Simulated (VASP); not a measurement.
# Ag4O3 (P-43m) in VASP: notebook

Ag4O3 is run at these levels: PBE; tasks: single point, relaxation of cell and atoms.

All numbers are computed with VASP 6.6.1; they aren't measurements. Logs are shortened: lines on timing, memory, paths and dates and some standing lists are left out, and cuts for length are marked.

**1. The cell of the first run**

It takes space group P-43m (No. 215, cubic). The conventional cell has a = 4.779 Å, b = 4.779 Å, c = 4.779 Å, α = 90.00°, β = 90.00°, γ = 90.00°. Ag (site symmetry 3m) has 3 O at 2.19 Å and 3 Ag at 2.88 Å within 2.9 Å. O (site symmetry -42m) has 4 Ag at 2.19 Å within 2.9 Å.

The cell was generated, and may not be a known phase.

**2. Single point, PBE**

Contents of INCAR:

```
SYSTEM = Ag4O3
  PREC = Accurate
  ENCUT = 520
  EDIFF = 1E-6
  ISMEAR = 0
  SIGMA = 0.1
  LREAL = .False.
  LASPH = .True.
  NELM = 100
  ALGO = Normal
  ISIF = 2
  LWAVE = .False.
  LCHARG = .False.
  GGA = PE
  NBANDS = 40
```

Contents of KPOINTS:

```
regular mesh
0
Gamma
  8 8 8
  0 0 0
```

Contents of POSCAR:

```
Ag4O3
1.0
    4.7792233355      0.0000000000      0.0000000000
    0.0000000000      4.7792233355      0.0000000000
    0.0000000000      0.0000000000      4.7792233355
Ag O
4 3
Direct
    0.7127337367      0.7127337367      0.7127337367
    0.2872662633      0.2872662633      0.7127337367
    0.2872662633      0.7127337367      0.2872662633
    0.7127337367      0.2872662633      0.2872662633
    0.0000000000      0.0000000000      0.5000000000
    0.5000000000      0.0000000000      0.0000000000
    0.0000000000      0.5000000000      0.0000000000
```

Potentials or basis: VASP PAW PBE potentials, release 64 (Ag, O).

Command:

```console
$ cat potpaw_PBE.64/Ag/POTCAR potpaw_PBE.64/O/POTCAR > POTCAR
$ mpirun -np 1 vasp_std > vasp.out
```

OUTCAR:

```text
SYSTEM = Ag4O3
   PREC = Accurate
   ENCUT = 520
   EDIFF = 1E-6
   ISMEAR = 0
   LREAL = .False.
   LASPH = .True.
   NELM = 100
   ISIF = 2
   GGA = PE

 ion  position               nearest neighbor table
   1  0.713  0.713  0.713-   5 2.19   6 2.19   7 2.19   2 2.88   3 2.88   4 2.88   2 3.42   3 3.42
                             2 3.42   4 3.42   3 3.42   4 3.42
   2  0.287  0.287  0.713-   5 2.19   6 2.19   7 2.19   1 2.88   3 2.88   4 2.88   3 3.42   4 3.42
                             1 3.42   3 3.42   1 3.42   4 3.42
   3  0.287  0.713  0.287-   5 2.19   6 2.19   7 2.19   1 2.88   2 2.88   4 2.88   2 3.42   4 3.42
                             1 3.42   2 3.42   1 3.42   4 3.42
   4  0.713  0.287  0.287-   5 2.19   6 2.19   7 2.19   1 2.88   2 2.88   3 2.88   2 3.42   3 3.42
                             1 3.42   2 3.42   1 3.42   3 3.42
   5  0.000  0.000  0.500-   1 2.19   2 2.19   3 2.19   4 2.19
   6  0.500  0.000  0.000-   1 2.19   2 2.19   3 2.19   4 2.19
   7  0.000  0.500  0.000-   1 2.19   2 2.19   3 2.19   4 2.19

  LATTYP: Found a simple cubic cell.
 ALAT       =     4.7792233355

  Lattice vectors:

 A1 = (   4.7792233355,   0.0000000000,   0.0000000000)
 A2 = (   0.0000000000,   4.7792233355,   0.0000000000)
 A3 = (   0.0000000000,   0.0000000000,   4.7792233355)

Analysis of symmetry for initial positions (statically):
=====================================================================
 Subroutine PRICEL returns:
 Original cell was already a primitive cell.

 Routine SETGRP: Setting up the symmetry group for a
 simple cubic supercell.

 Subroutine GETGRP returns: Found 24 space group operations
 (whereof 24 operations were pure point group operations)
 out of a pool of 48 trial point group operations.

The static configuration has the point symmetry T_d .

Analysis of symmetry for dynamics (positions and initial velocities):
=====================================================================
 Subroutine PRICEL returns:
 Original cell was already a primitive cell.

 Routine SETGRP: Setting up the symmetry group for a
 simple cubic supercell.

 Subroutine GETGRP returns: Found 24 space group operations
 (whereof 24 operations were pure point group operations)
 out of a pool of 48 trial point group operations.

The dynamic configuration has the point symmetry T_d .

 Subroutine INISYM returns: Found 24 space group operations
 (whereof 24 operations are pure point group operations),
 and found     1 'primitive' translations

----------------------------------------------------------------------------------------

[... 110 lines left out ...]
   POTIM  = 0.5000    time-step for ionic-motion
   TEBEG  =    0.0;   TEEND  =   0.0 temperature during run
   PSTRESS=    0.0 pullay stress
   NELECT =      62.0000    total number of electrons
   NUPDOWN=      -1.0000    fix difference up-down
   EMIN   =  10.00;   EMAX   =-10.00  energy-range for DOS
   EFERMI =   0.00;   METHOD = LEGACY
   ISMEAR =     0;   SIGMA  =   0.10  broadening in eV -4-tet -1-fermi 0-gaus
   EFERMI_NEDOS =   21; number of points for ismear=-14 and -15
   IALGO  =     38    algorithm
   IMIX   =      4    mixing-type and parameters
     AMIX     =   0.40;   BMIX     =  1.00
     AMIX_MAG =   1.60;   BMIX_MAG =  1.00
  volume/ion in A,a.u.               =      15.59       105.24
  Fermi-wavevector in a.u.,A,eV,Ry     =   1.355756  2.562007 25.008504  1.838073
  Thomas-Fermi vector in A             =   2.482816
   LORBIT       =      0    0 simple, 1 ext, 2 COOP (PROOUT), +10 PAW based schemes
   GGA     = PE    functional components
   LHFCALC =     F    Hartree Fock is set to
   AEXX    =    0.0000 exact exchange contribution
   IVDW    =     0    specifies the selected vdW correction
   LEPSILON=     F    determine dielectric tensor
   LRPA    =     F    only Hartree local field effects (RPA)
 non-spin polarized calculation
 Gauss-broadening in eV      SIGMA  =   0.10
  energy-cutoff  :      520.00
  volume of cell :      109.16
 maximum number of plane-waves:      3016
 NGX is ok and might be reduce to    36

 number of electron      61.9999990 magnetization

 Free energy of the ion-electron system (eV)
  ---------------------------------------------------
  ext. energy  EPLUGINS =         0.00000000
  ---------------------------------------------------
  free energy    TOTEN  =       -24.41149020 eV

  energy without entropy =      -24.36925322  energy(sigma->0) =      -24.39037171

 E-fermi :   4.2364     XC(G=0): -10.8110

 val. band max:        4.2111049315   @ k =   0.5000   0.3750   0.2500
 cond. band min:       4.2529462557   @ k =   0.2500   0.2500   0.1250
 fundamental gap:      0.0418413243
 Fermi energy:         4.2363617545

 k-point     1 :       0.0000    0.0000    0.0000
  band No.  band energies     occupation
      1     -13.1329      2.00000
      2     -12.7789      2.00000
      3     -12.7789      2.00000
      4      -1.0462      2.00000
      5      -1.0462      2.00000
      6      -1.0462      2.00000
[... 1021 lines left out ...]
     39      13.3080      0.00000
     40      13.7704      0.00000

 [... further k-points ...]

------------------------ aborting loop because EDIFF is reached ----------------------------------------

  FORCE on cell =-STRESS in cart. coord.  units (eV):
  Direction    XX          YY          ZZ          XY          YZ          ZX
  --------------------------------------------------------------------------------------
  -------------------------------------------------------------------------------------
  Total       -0.0473126     -0.0473126     -0.0473126      0.0000000      0.0000000     -0.0000000
  in kB       -0.6944087     -0.6944087     -0.6944087      0.0000000      0.0000000     -0.0000000
  external PRESSURE =      -0.6944087 kB  Pullay stress =       0.0000000 kB

 VOLUME and BASIS-vectors are now :
 -----------------------------------------------------------------------------
  energy-cutoff  :      520.00
  volume of cell :      109.16
      direct lattice vectors                 reciprocal lattice vectors
     4.779223336  0.000000000  0.000000000     0.209239019  0.000000000  0.000000000
     0.000000000  4.779223336  0.000000000     0.000000000  0.209239019  0.000000000
     0.000000000  0.000000000  4.779223336     0.000000000  0.000000000  0.209239019

 POSITION                                       TOTAL-FORCE (eV/Angst)
 -----------------------------------------------------------------------------------
      3.40631      3.40631      3.40631         0.005113      0.005113      0.005113
      1.37291      1.37291      3.40631        -0.005113     -0.005113      0.005113
      1.37291      3.40631      1.37291        -0.005113      0.005113     -0.005113
      3.40631      1.37291      1.37291         0.005113     -0.005113     -0.005113
      0.00000      0.00000      2.38961         0.000000      0.000000     -0.000000
      2.38961      0.00000      0.00000         0.000000      0.000000     -0.000000
      0.00000      2.38961      0.00000         0.000000      0.000000     -0.000000
 -----------------------------------------------------------------------------------
    total drift:                                0.000000      0.000000      0.000000

  FREE ENERGIE OF THE ION-ELECTRON SYSTEM (eV)
  ---------------------------------------------------
  free  energy   TOTEN  =       -24.4114902014 eV

  energy  without entropy=      -24.3692532215  energy(sigma->0) =      -24.39037171
```

OSZICAR:

```text
N       E                     dE             d eps       ncg     rms          rms(c)
DAV:   1     0.462425654300E+03    0.46243E+03   -0.32441E+04  2800   0.152E+03
DAV:   2    -0.294640621312E+01   -0.46537E+03   -0.44216E+03  3096   0.361E+02
DAV:   3    -0.314791204664E+02   -0.28533E+02   -0.27953E+02  3200   0.904E+01
DAV:   4    -0.317729217477E+02   -0.29380E+00   -0.29363E+00  2976   0.100E+01
DAV:   5    -0.317749695512E+02   -0.20478E-02   -0.20476E-02  3216   0.812E-01    0.211E+01
DAV:   6    -0.264851988831E+02    0.52898E+01   -0.37704E+01  3816   0.554E+01    0.199E+01
DAV:   7    -0.244080150196E+02    0.20772E+01   -0.72870E+00  3336   0.236E+01    0.943E+00
DAV:   8    -0.244477429218E+02   -0.39728E-01   -0.20270E+00  2984   0.775E+00    0.262E+00
DAV:   9    -0.244153761980E+02    0.32367E-01   -0.47618E-02  3952   0.216E+00    0.658E-01
DAV:  10    -0.244120773822E+02    0.32988E-02   -0.35278E-02  2976   0.103E+00    0.264E-01
DAV:  11    -0.244115102839E+02    0.56710E-03   -0.29334E-03  3240   0.350E-01    0.103E-01
DAV:  12    -0.244115410498E+02   -0.30766E-04   -0.76323E-04  2904   0.232E-01    0.721E-02
DAV:  13    -0.244114923260E+02    0.48724E-04   -0.12138E-04  3072   0.115E-01    0.116E-02
DAV:  14    -0.244114905129E+02    0.18132E-05   -0.14441E-05  3120   0.214E-02    0.540E-03
DAV:  15    -0.244114902014E+02    0.31147E-06   -0.93944E-07  1944   0.817E-03
   1 F= -.24411490E+02 E0= -.24390372E+02  d E =-.422370E-01
```

It took 1.9 min on 1 thread of Intel Xeon 8481C, shared host; peak memory 0.27 GiB.

Results:

```yaml
Free_energy: -24.4115 eV
Pressure: -0.1 GPa
Largest_force: 0.009 eV/Å
Band_gap_on_the_k_mesh: zero (bands 31 and 32 overlap by 0.60 eV)
```

Forces in eV/Å, atoms in the order of the input:
```
Ag   0.005  0.005  0.005
Ag  -0.005 -0.005  0.005
Ag  -0.005  0.005 -0.005
Ag   0.005 -0.005 -0.005
O    0.000  0.000  0.000
O    0.000  0.000  0.000
O    0.000  0.000  0.000
```

**3. Relaxation of cell and atoms, PBE**

This run uses another cell than the first one, of 16.54 Å³/atom.

Contents of INCAR:

```
SYSTEM = Ag4O3
PREC = Accurate ; ENCUT = 600
EDIFF = 1E-6 ; ISMEAR = 0
SIGMA = 0.1 ; LREAL = .False.
LASPH = .True. ; NELM = 100
ALGO = Normal ; ISIF = 3
LWAVE = .False. ; LCHARG = .False.
GGA = PE ; IBRION = 2
NSW = 100 ; EDIFFG = -0.01
```

KPOINTS is that of step 2.

Contents of POSCAR:

```
Ag4O3
1.0
    4.8736728500      0.0000000000      0.0000000000
    0.0000000000      4.8736728500      0.0000000000
    0.0000000000      0.0000000000      4.8736728500
Ag O
4 3
Direct
    0.7206873300      0.7206873300      0.7206873300
    0.2793126700      0.2793126700      0.7206873300
    0.2793126700      0.7206873300      0.2793126700
    0.7206873300      0.2793126700      0.2793126700
    0.0000000000      0.0000000000      0.5000000000
    0.5000000000      0.0000000000      0.0000000000
    0.0000000000      0.5000000000      0.0000000000
```

Potentials or basis: VASP PAW PBE potentials, release 64 (Ag, O).

Command:

```console
$ cat potpaw_PBE.64/Ag/POTCAR potpaw_PBE.64/O/POTCAR > POTCAR
$ mpirun -np 1 vasp_std > vasp.out
```

Run time: 14 min. Hardware: 1 thread of Intel Xeon 8481C, shared host; peak memory 0.35 GiB.

Results (log left out):

```yaml
Free_energy: -24.4240 eV
Relaxed_volume: 15.57 Å³/atom
Relaxed_cell: a = 4.777 Å, b = 4.777 Å, c = 4.777 Å, α = 90.00°, β = 90.00°, γ = 90.00°
Space_group_after_relaxing_to_0.1_Å: P-43m (No. 215)
Energy_gained_by_relaxing: 12.8 meV/atom
Ionic_steps: 9
Pressure_after_relaxing: 0.0 GPa
Band_gap_on_the_k_mesh: zero (bands 31 and 32 overlap by 0.60 eV)
```

Forces on the atoms (eV/Å):
```
Ag  -0.002 -0.002 -0.002
Ag   0.002  0.002 -0.002
Ag   0.002 -0.002  0.002
Ag  -0.002  0.002  0.002
O    0.000  0.000  0.000
O    0.000  0.000  0.000
O    0.000  0.000  0.000
```

The path:
| step | energy change (eV) | largest force (eV/Å) | pressure (GPa) | volume (Å³) |
| --- | --- | --- | --- | --- |
| 1 | 0.0000 | 0.0962 | -2.95 | 115.76 |
| 2 | -0.0449 | 0.3441 | 0.51 | 110.73 |
| 3 | -0.0453 | 0.3232 | 0.20 | 111.13 |
| 4 | -0.0638 | 0.2714 | 0.19 | 110.41 |
| 5 | -0.0887 | 0.0010 | 0.55 | 108.25 |
| 6 | -0.0890 | 0.0458 | 0.49 | 108.53 |
| 7 | -0.0890 | 0.0339 | 0.52 | 108.46 |
| 8 | -0.0886 | 0.0356 | -0.61 | 109.69 |
| 9 | -0.0899 | 0.0028 | 0.00 | 109.00 |

Final structure:
```
Ag O
1.0
     4.77689    0.00000    0.00000
     0.00000    4.77689    0.00000
     0.00000    0.00000    4.77689
Ag O
4 3
Direct
  0.71279 0.71279 0.71279
  0.28721 0.28721 0.71279
  0.28721 0.71279 0.28721
  0.71279 0.28721 0.28721
  0.00000 0.00000 0.50000
  0.50000 0.00000 0.00000
  0.00000 0.50000 0.00000
```

Levels at points of the mesh, in eV from the Fermi level:
```
           k point  band 28  band 29  band 30  band 31  band 32  band 33  band 34  band 35
(0.00, 0.00, 0.00)    -0.33    -0.33    -0.33    -0.30    -0.30    -0.30     5.23     5.88
(0.50, 0.00, 0.00)    -1.18    -0.25    -0.25     0.15     0.15     0.72     2.28     7.16
(0.50, 0.50, 0.00)    -1.13    -0.94    -0.94    -0.08     0.18     1.41     4.21     4.21
(0.50, 0.50, 0.50)    -0.36    -0.36     0.17     0.30     0.30     0.30     5.49     5.49
```

The gap in the log of VASP goes by the Fermi energy; the results here count the filled bands.